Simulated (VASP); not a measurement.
Input of a VASP 6.6.1 run:

File INCAR:

```
SYSTEM = BH3W12C12
PREC     = Accurate       ! precision mode
ENCUT    = 520            ! plane-wave cutoff, eV
EDIFF    = 1E-6           ! SCF threshold, eV
ISMEAR   = -1             ! smearing method
SIGMA    = 0.05           ! smearing width, eV
LREAL    = Auto         
LASPH    = .TRUE.         ! aspherical terms in the spheres
NELM     = 80             ! most SCF steps
ALGO     = Normal         ! electronic algorithm
ISIF     = 2              ! what is computed and relaxed
LWAVE    = .FALSE.        ! write WAVECAR
LCHARG   = .FALSE.        ! write CHGCAR
NBANDS   = 131            ! bands
```

KPOINTS

```
regular mesh
0
G
  3 3 1
  0 0 0
```

POSCAR

```
BH3W12C12
1.0
    5.7958000000      0.0000000000      0.0000000000
   -2.8979000000      5.0193100000      0.0000000000
    0.0000000000      0.0000000000     19.0722500000
W C B H
12 12 1 3
Direct
    0.0000000000      0.0000000000      0.0524321986
   -0.0041158802      0.0011788473      0.1994587424
   -0.0140977049     -0.0104649842      0.3474403911
    0.0000000000      0.5000000000      0.0524321986
   -0.0047840114      0.4993453283      0.1989662992
   -0.0240001616      0.4986448337      0.3442605356
    0.5000000000      0.0000000000      0.0524321986
    0.4948566765     -0.0000274938      0.2001861867
    0.4882013486     -0.0004343226      0.3491692380
    0.5000000000      0.5000000000      0.0524321986
    0.4939805737      0.4998714963      0.1994942390
    0.4976444252      0.5101264915      0.3477029192
    0.3333333665      0.1666667331      0.1265949219
    0.3279543526      0.1665426124      0.2726848694
    0.3188662972      0.1803662256      0.4184003985
    0.3333333665      0.6666667331      0.1265949219
    0.3252636864      0.6698496407      0.2719066707
    0.2915928990      0.6533493648      0.4189010735
    0.8333333665      0.1666667331      0.1265949219
    0.8204694570      0.1624010073      0.2718475272
    0.8374349117      0.1754581805      0.4175453342
    0.8333333665      0.6666667331      0.1265949219
    0.8234460963      0.6671931002      0.2701813892
    0.8222812728      0.6653061875      0.4077008219
    0.1536379513      0.3385074841      0.4246207448
   -0.2532016011      0.1239311778      0.4699823041
    0.3701155420      0.1636432099      0.4729247991
    0.1870501796      0.7122369409      0.4583979342
```

Potentials or basis: VASP PAW LDA potentials, release 64 (W_sv, C, B, H).

Run with:

```console
$ cat potpaw_LDA.64/W_sv/POTCAR potpaw_LDA.64/C/POTCAR potpaw_LDA.64/B/POTCAR potpaw_LDA.64/H/POTCAR > POTCAR
$ mpirun -np 1 vasp_std > vasp.out
```

Estimate the band gap on the k mesh.

zero (bands 111 and 112 overlap by 0.48 eV).

Estimate the largest force.

1.232 eV/Å.

Forces in eV/Å, atoms in the order of the input:
```
W   -0.020  0.031  1.038
W    0.003  0.001 -0.009
W   -0.004  0.023 -0.015
W   -0.016 -0.021  0.971
W    0.007 -0.004 -0.006
W    0.007 -0.013  0.000
W   -0.056 -0.006  1.084
W    0.001  0.000 -0.011
W   -0.001  0.011  0.018
W   -0.077 -0.014  1.043
W   -0.003 -0.005 -0.008
W   -0.064 -0.017 -0.021
C   -0.220  0.014 -1.174
C    0.005 -0.003  0.007
C    0.018 -0.013  0.058
C   -0.170  0.002 -1.221
C   -0.005  0.005  0.017
C    0.027  0.011  0.118
C   -0.184 -0.033 -1.206
C    0.005 -0.002  0.016
C   -0.002  0.004  0.068
C   -0.241  0.038 -1.189
C   -0.007 -0.007  0.007
C   -0.036 -0.031  0.112
B    0.003 -0.040  0.031
H    0.002 -0.024  0.053
H    0.022 -0.043  0.010
H    1.005  0.136  0.207
```

Caveat: the k points lie up to 0.42 Å⁻¹ apart; there is no dipole correction, which matters where the two faces differ; spin-orbit coupling is left out, which moves the levels of the heavy elements.

Cost: the LDA single point behind this (28 atoms in its input) took 40 min on one MPI rank of virtual AMD Turin. The host was shared with other jobs, which can slow a run.
